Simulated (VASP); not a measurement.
**CaO: single point with r2SCAN**

The system is CaO.

```
Ca O
1.0
     0.00000    2.20637    2.20637
     2.20637    0.00000    2.20637
     2.20637    2.20637    0.00000
Ca O
1 1
Cartesian
  0.0000 0.0000 0.0000
  2.2064 2.2064 2.2064
```

```
Program             : VASP 6.6.1
Task                : single point
Functional          : r2SCAN
Potentials or basis : VASP PAW PBE potentials, release 64 (Ca_sv, O)
Cutoff              : 660 eV
k mesh              : 8 × 8 × 8
Occupations         : gaussian, width 0.02 eV
Spin                : no spin polarisation
```

```json
{"Pressure": "52.6 GPa", "Band gap on the k mesh": "3.93 eV (least direct gap 4.16 eV)"}
```

Levels at points of the mesh, in eV from the valence-band top:
| k point | band 6 | band 7 | band 8 | band 9 | band 10 | band 11 |
| --- | --- | --- | --- | --- | --- | --- |
| (0.00, 0.00, 0.00) | 0.00 | 0.00 | 0.00 | 7.38 | 7.38 | 7.38 |
| (0.50, 0.00, 0.00) | -3.27 | -1.85 | -1.85 | 8.96 | 10.49 | 10.49 |
| (0.50, 0.50, 0.00) | -0.95 | -0.23 | -0.23 | 3.93 | 10.88 | 11.11 |

Wall time 56 s on 1 thread of Intel(R) Xeon(R) Processor (Emerald Rapids), with other jobs on the host, peak memory 0.17 GiB.

Caveat: the cell stands under pressure; the PAW data sets were made with another functional, which shifts forces and pressure a little. A k mesh can miss the band edges.
